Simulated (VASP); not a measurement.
# As in VASP: a series of runs, part 2 of 2

VASP 6.6.1.

### Step 3. Single point, r2SCAN+rVV10

This run uses another cell than the first one.

Contents of POSCAR:

```
As
1.0
    3.5595565622      0.0000000000      0.0000000000
   -1.7797782811      3.0826664091      0.0000000000
    0.0000000000      0.0000000000     26.6000000028
As
2
Direct
    0.3333333333      0.6666666667      0.2636903856
    0.6666666667      0.3333333333      0.3152569828
```

Contents of INCAR.step1:

```
PREC = Accurate
ENCUT = 440
ISMEAR = 0
SIGMA = 0.03
LREAL = F
LASPH = T
NELM = 120
LDIPOL = T
IDIPOL = 3
DIPOL = 0.5 0.5 0.289
NBANDS = 12
GGA = PE
ALGO = Normal
EDIFF = 1E-5
LWAVE = T
LCHARG = F
GGA_COMPAT = F
NELMDL = -8
```

Contents of INCAR.step2:

```
PREC = Accurate
ENCUT = 440
EDIFF = 1E-6
ISMEAR = 0
SIGMA = 0.03
LREAL = F
LASPH = T
NELM = 120
ALGO = Normal
ISIF = 2
LWAVE = F
LCHARG = F
LDIPOL = T
IDIPOL = 3
DIPOL = 0.5 0.5 0.289
METAGGA = R2SCAN
LMIXTAU = T
LUSE_VDW = T
IVDW_NL = 2
BPARAM = 11.95
CPARAM = 0.0093
NBANDS = 12
ISTART = 1
GGA_COMPAT = F
```

Contents of KPOINTS:

```
regular mesh
0
Gamma
  12 12 1
```

Potentials or basis: VASP PAW PBE potentials, release 64 (As).

Started as:

```
$ cat potpaw_PBE.64/As/POTCAR > POTCAR
$ cp INCAR.step1 INCAR
$ mpirun -np 1 vasp_std > vasp.out
$ cp INCAR.step2 INCAR
$ mpirun -np 1 vasp_std > vasp.out
```

OUTCAR:

```text
PREC = Accurate
   ENCUT = 440
   EDIFF = 1E-6
   ISMEAR = 0
   LREAL = F
   LASPH = T
   NELM = 120
   ISIF = 2
   METAGGA = R2SCAN
   IVDW_NL = 2
   BPARAM = 11.95
   ISTART = 1

 ion  position               nearest neighbor table
   1  0.333  0.667  0.264-   2 2.47   2 2.47   2 2.47
   2  0.667  0.333  0.315-   1 2.47   1 2.47   1 2.47

  LATTYP: Found a hexagonal cell.
 ALAT       =     3.5595565622
 C/A-ratio  =     7.4728409390

  Lattice vectors:

 A1 = (   3.5595565622,   0.0000000000,   0.0000000000)
 A2 = (  -1.7797782811,   3.0826664091,   0.0000000000)
 A3 = (   0.0000000000,   0.0000000000,  26.6000000028)

Analysis of symmetry for initial positions (statically):
=====================================================================
 Subroutine PRICEL returns:
 Original cell was already a primitive cell.

 Routine SETGRP: Setting up the symmetry group for a
 hexagonal supercell.

 Subroutine GETGRP returns: Found 12 space group operations
 (whereof  6 operations were pure point group operations)
 out of a pool of 24 trial point group operations.

The static configuration has the point symmetry C_3v.
 The point group associated with its full space group is D_3d.

Analysis of symmetry for dynamics (positions and initial velocities):
=====================================================================
 Subroutine PRICEL returns:
 Original cell was already a primitive cell.

 Routine SETGRP: Setting up the symmetry group for a
 hexagonal supercell.

 Subroutine GETGRP returns: Found 12 space group operations
 (whereof  6 operations were pure point group operations)
 out of a pool of 24 trial point group operations.

The dynamic configuration has the point symmetry C_3v.
 The point group associated with its full space group is D_3d.

 Subroutine INISYM returns: Found 12 space group operations
 (whereof  6 operations are pure point group operations),
 and found     1 'primitive' translations

----------------------------------------------------------------------------------------

                                     Primitive cell

  volume of cell :     291.8798

  direct lattice vectors                    reciprocal lattice vectors
     3.559556562  0.000000000  0.000000000     0.280933870  0.162197245  0.000000000
    -1.779778281  3.082666409  0.000000000     0.000000000  0.324394491  0.000000000
     0.000000000  0.000000000 26.600000003     0.000000000  0.000000000  0.037593985

  length of vectors
     3.559556562  3.559556562 26.600000003     0.324394491  0.324394491  0.037593985

  position of ions in fractional coordinates (direct lattice)
     0.333333333  0.666666667  0.263690386
     0.666666667  0.333333333  0.315256983

  ion indices of the primitive-cell ions
   primitive index   ion index
                 1           1
                 2           2

----------------------------------------------------------------------------------------

 KPOINTS: regular mesh

Automatic generation of k-mesh.
 Grid dimensions read from file:
 generate k-points for:   12   12    1

 Generating k-lattice:

  Cartesian coordinates                     Fractional coordinates (reciprocal lattice)
[... 40 lines left out ...]
   dimension x,y,z NGXF=    48 NGYF=   48 NGZF=  384
   ions per type =               2
   NGX,Y,Z   is equivalent  to a cutoff of  11.21, 11.21, 12.00 a.u.
   NGXF,Y,Z  is equivalent  to a cutoff of  22.42, 22.42, 24.00 a.u.
 SYSTEM =  unknown system
   PREC   = accura    normal or accurate (medium, high low for compatibility)
   ISTART =      1    job   : 0-new  1-cont  2-samecut
   ICHARG =      0    charge: 1-file 2-atom 10-const
   ISPIN  =      1    spin polarized calculation?
   LNONCOLLINEAR =      F non collinear calculations
   LSORBIT =      F    spin-orbit coupling
   LASPH  =      T    aspherical Exc in radial PAW
   ENCUT  =  440.0 eV  32.34 Ry    5.69 a.u.   6.09  6.09 45.50*2*pi/ulx,y,z
   NELM   =    120;   NELMIN=  2; NELMDL=  0     # of ELM steps
   EDIFF  = 0.1E-05   stopping-criterion for ELM
   LREAL  =      F    real-space projection
   EDIFFG = 0.1E-04   stopping-criterion for IOM
   NSW    =      0    number of steps for IOM
   IBRION =     -1    ionic relax: 0-MD 1-quasi-New 2-CG
   NFREE  =      0    steps in history (QN), initial steepest desc. (CG)
   ISIF   =      2    stress and relaxation
   ISYM   =      2    0-nonsym 1-usesym 2-fastsym
   POTIM  = 0.5000    time-step for ionic-motion
   TEBEG  =    0.0;   TEEND  =   0.0 temperature during run
   PSTRESS=    0.0 pullay stress
   NELECT =      10.0000    total number of electrons
   NUPDOWN=      -1.0000    fix difference up-down
   EMIN   =  10.00;   EMAX   =-10.00  energy-range for DOS
   EFERMI =   0.00;   METHOD = LEGACY
   ISMEAR =     0;   SIGMA  =   0.03  broadening in eV -4-tet -1-fermi 0-gaus
   EFERMI_NEDOS =   21; number of points for ismear=-14 and -15
   IALGO  =     38    algorithm
   IMIX   =      4    mixing-type and parameters
     AMIX     =   0.40;   BMIX     =  1.00
     AMIX_MAG =   1.60;   BMIX_MAG =  1.00
  volume/ion in A,a.u.               =     145.94       984.85
  Fermi-wavevector in a.u.,A,eV,Ry     =   0.531708  1.004783  3.846554  0.282714
  Thomas-Fermi vector in A             =   1.554858
   LORBIT       =      0    0 simple, 1 ext, 2 COOP (PROOUT), +10 PAW based schemes
   METAGGA = R2SCAN    functional components
   LHFCALC =     F    Hartree Fock is set to
   AEXX    =    0.0000 exact exchange contribution
   IVDW_NL    =     2    kernel type
   BPARAM     =11.9500
   IVDW    =     0    specifies the selected vdW correction
   LEPSILON=     F    determine dielectric tensor
   LRPA    =     F    only Hartree local field effects (RPA)
 non-spin polarized calculation
 Gauss-broadening in eV      SIGMA  =   0.03
  energy-cutoff  :      440.00
  volume of cell :      291.88
 maximum number of plane-waves:      6180
   NGX = 13   NGY = 13   NGZ = 91

 number of electron      10.0000000 magnetization

 dipolmoment           0.000000      0.000000      0.000002 electrons x Angstroem

 Free energy of the ion-electron system (eV)
  ---------------------------------------------------
  ext. energy  EPLUGINS =         0.00000000
  ---------------------------------------------------
  free energy    TOTEN  =       -28.99568564 eV

  energy without entropy =      -28.99568564  energy(sigma->0) =      -28.99568564

 E-fermi :  -4.0474     XC(G=0):  -1.9283

 val. band max:       -4.2449369096   @ k =   0.0000   0.0000   0.0000
 cond. band min:      -2.3069753190   @ k =   0.3333   0.0000   0.0000
 fundamental gap:      1.9379615906
 Fermi energy:        -4.0474307609

 k-point     1 :       0.0000    0.0000    0.0000
  band No.  band energies     occupation
      1     -18.5454      2.00000
      2     -11.5727      2.00000
      3      -4.7733      2.00000
      4      -4.2449      2.00000
      5      -4.2449      2.00000
      6      -1.6861      0.00000
      7      -0.3956      0.00000
      8      -0.3956      0.00000
      9       1.2271      0.00000
     10       1.4294      0.00000
     11       1.7795      0.00000
     12       2.0360      0.00000
[... 256 lines left out ...]
 k-point    19 :       0.3333    0.3333    0.0000
  band No.  band energies     occupation
      1     -14.6363      2.00000
      2     -14.6363      2.00000
      3      -8.9405      2.00000
      4      -6.2924      2.00000
      5      -6.2924      2.00000
      6      -1.9453      0.00000
      7       0.8925      0.00000
      8       0.8925      0.00000
      9       4.5588      0.00000
     10       5.5052      0.00000
     11       5.5055      0.00000
     12       6.2463      0.00000

------------------------ aborting loop because EDIFF is reached ----------------------------------------

 vacuum level on the upper side and lower side of the slab       (xc-potential included)         0.059         0.058

  FORCE on cell =-STRESS in cart. coord.  units (eV):
  Direction    XX          YY          ZZ          XY          YZ          ZX
  --------------------------------------------------------------------------------------
  -------------------------------------------------------------------------------------
  Total        0.0937489      0.0937489      0.1242353      0.0000000      0.0000000      0.0000000
  in kB        0.5146034      0.5146034      0.6819486      0.0000000      0.0000000      0.0000000
  external PRESSURE =       0.5703851 kB  Pullay stress =       0.0000000 kB

 VOLUME and BASIS-vectors are now :
 -----------------------------------------------------------------------------
  energy-cutoff  :      440.00
  volume of cell :      291.88
      direct lattice vectors                 reciprocal lattice vectors
     3.559556562  0.000000000  0.000000000     0.280933870  0.162197245  0.000000000
    -1.779778281  3.082666409  0.000000000     0.000000000  0.324394491  0.000000000
     0.000000000  0.000000000 26.600000003     0.000000000  0.000000000  0.037593985

 POSITION                                       TOTAL-FORCE (eV/Angst)
 -----------------------------------------------------------------------------------
     -0.00000      2.05511      7.01416        -0.000000      0.000000     -0.100318
      1.77978      1.02756      8.38584         0.000000      0.000000      0.100318
 -----------------------------------------------------------------------------------
    total drift:                               -0.000000     -0.000000      0.000047

  FREE ENERGIE OF THE ION-ELECTRON SYSTEM (eV)
  ---------------------------------------------------
  free  energy   TOTEN  =       -28.9956856413 eV

  energy  without entropy=      -28.9956856413  energy(sigma->0) =      -28.99568564

 vacuum level on the upper side and lower side of the slab         1.516         1.518
```

Wall time 5.3 min (1 thread of Intel Xeon 8481C, shared host); peak memory 0.75 GiB.

Results:

```yaml
Free_energy: -28.9957 eV
Largest_force: 0.100 eV/Å
Band_gap_on_the_k_mesh: 1.94 eV (least direct gap 2.45 eV)
```

Forces in eV/Å, atoms in the order of the input:
```
As   0.000  0.000 -0.100
As   0.000  0.000  0.100
```

Levels at points of the mesh, in eV from the valence-band top:
| k point | band 3 | band 4 | band 5 | band 6 | band 7 | band 8 |
| --- | --- | --- | --- | --- | --- | --- |
| (0.00, 0.00, 0.00) | -0.53 | 0.00 | 0.00 | 2.56 | 3.85 | 3.85 |
| (0.50, 0.00, 0.00) | -3.54 | -2.05 | -1.59 | 2.30 | 3.54 | 5.01 |

Caveat: the PAW data sets were made with another functional, which shifts forces and pressure a little.
